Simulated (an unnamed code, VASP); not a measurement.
# Two plane-wave programs on Al36CN36O

```
Al N C O
1.0
     9.33600    0.00000    0.00000
     0.00000    9.96400    0.00000
     0.00000    0.00000   21.78850
Al N C O
36 36 1 1
Direct
  0.16667 0.00000 0.11474
  0.00000 0.25000 0.15597
  0.00004 0.00514 0.23925
  0.16785 0.25638 0.27881
  0.16391 0.00348 0.36387
  0.00028 0.26822 0.39093
  0.16667 0.50000 0.11474
  0.00000 0.75000 0.15597
  0.00014 0.50454 0.23947
  0.16692 0.75454 0.27821
  0.16915 0.49984 0.36613
  0.00019 0.76651 0.39154
  0.50000 0.00000 0.11474
  0.33333 0.25000 0.15597
  0.33333 0.00527 0.23902
  0.49882 0.25637 0.27881
  0.50276 0.00348 0.36387
  0.33333 0.25884 0.39895
  0.50000 0.50000 0.11474
  0.33333 0.75000 0.15597
  0.33333 0.50462 0.23935
  0.49974 0.75454 0.27821
  0.49751 0.49985 0.36613
  0.33333 0.76931 0.39237
  0.83333 0.00000 0.11474
  0.66667 0.25000 0.15597
  0.66662 0.00515 0.23925
  0.83333 0.25527 0.27802
  0.83333 0.00179 0.36579
  0.66638 0.26823 0.39093
  0.83333 0.50000 0.11474
  0.66667 0.75000 0.15597
  0.66653 0.50454 0.23947
  0.83333 0.75585 0.27813
  0.83334 0.50180 0.36535
  0.66648 0.76649 0.39154
  0.16667 0.18850 0.11474
  0.00000 0.43850 0.15597
  0.00066 0.19499 0.24023
  0.16688 0.44633 0.27899
  0.16610 0.19288 0.36231
  0.00019 0.44466 0.40087
  0.16667 0.68850 0.11474
  0.00000 0.93850 0.15597
  0.99999 0.69472 0.24030
  0.16715 0.94468 0.27876
  0.16842 0.69307 0.36358
  0.00046 0.94304 0.40112
  0.50000 0.18850 0.11474
  0.33333 0.43850 0.15597
  0.33333 0.19474 0.23999
  0.49979 0.44632 0.27899
  0.50057 0.19288 0.36231
  0.33333 0.43913 0.40186
  0.50000 0.68850 0.11474
  0.33333 0.93850 0.15597
  0.33333 0.69458 0.24010
  0.49952 0.94469 0.27876
  0.49825 0.69307 0.36358
  0.33333 0.94875 0.40182
  0.83333 0.18850 0.11474
  0.66667 0.43850 0.15597
  0.66600 0.19499 0.24023
  0.83333 0.44531 0.27880
  0.83333 0.19252 0.36297
  0.66648 0.44468 0.40087
  0.83333 0.68850 0.11474
  0.66667 0.93850 0.15597
  0.66668 0.69472 0.24030
  0.83333 0.94582 0.27897
  0.83334 0.69263 0.36281
  0.66621 0.94303 0.40112
  0.33334 0.11835 0.47351
  0.33334 0.07673 0.52257
```

Alike in both runs: task single point; functional revPBE; dispersion D3(BJ); k mesh 1 × 1 × 1; occupations gaussian, width 0.03 eV; no spin polarisation.

```csv
,VASP,unnamed code
version,VASP 6.6.1,unnamed code
potentials or method,"VASP PAW PBE potentials, release 64 (Al, N, C, O)","scalar-relativistic, plane waves, PAW"
plane-wave cutoff (eV),520,420
valence electrons in the cell,298,298
```

```csv
,VASP,unnamed code,unnamed code less VASP
rms of the force components (eV/Å),0.586,0.573,-0.0135
```

VASP's potentials were made for PBE, not for revPBE. The unnamed code's warnings: near symmetry operation missed by atoms.

Noted on VASP's run: the standard files for N, O and F lose accuracy on very short bonds.

Run times:

- unnamed code: 2.5 s of wall time on 1 NVIDIA H100 GPU, with 4 threads of an AMD EPYC 7R13 (Zen 3).

Each run was timed once on a host shared with other jobs, which can slow it. A time includes anything else that the run computed. The unnamed code was a development build. These times show the scale of the cost.
